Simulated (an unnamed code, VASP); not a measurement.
One calculation of SrTiO3, two programs

```
CELL_PARAMETERS angstrom
-2.77975 2.77975 3.93718
2.77975 -2.77975 3.93718
2.77975 2.77975 -3.93718
ATOMIC_POSITIONS crystal
Sr 0.75000 0.25000 0.50000
Sr 0.25000 0.75000 0.50000
Ti 0.00000 0.00000 0.00000
Ti 0.50000 0.50000 0.00000
O 0.25000 0.25000 0.00000
O 0.75000 0.75000 0.00000
O 0.73493 0.23493 0.96987
O 0.23493 0.26507 0.50000
O 0.26507 0.76507 0.03013
O 0.76507 0.73493 0.50000
```

Alike in both runs: task relaxation of cell and atoms; functional PBE; k mesh 8 × 8 × 8; occupations gaussian, width 0.02 eV; no spin polarisation.

```csv
,VASP,unnamed code
version,VASP 6.6.1,unnamed code
potentials or method,"VASP PAW PBE potentials, release 64 (Sr_sv, Ti_sv, O)","scalar-relativistic, plane waves, PAW"
plane-wave cutoff (eV),600,420
valence electrons in the cell,80,80
```

```tsv
	VASP	unnamed code	unnamed code less VASP
gap on the k mesh at the Fermi level, each at its own relaxed structure (eV)	1.88	1.92	+0.036
relaxed volume (Å³/atom)	12.21	12.18	-0.031
relaxed length of the cell vector where the two differ most in proportion (Å)	5.573	5.568	-0.0049
```

How long it took:

- unnamed code: 160 s of wall time on 1 thread of an Intel Xeon at 2.7 GHz, started by `dft run input.yaml --threads 1 --pin off --max-ram 2560MiB --backend cpu --events-out ev --progress --plain --runs-dir out`.

Each run was timed once on a shared host, so it is rough. The unnamed code's time covers its whole relaxation, of 5 steps. The unnamed code was a development build.
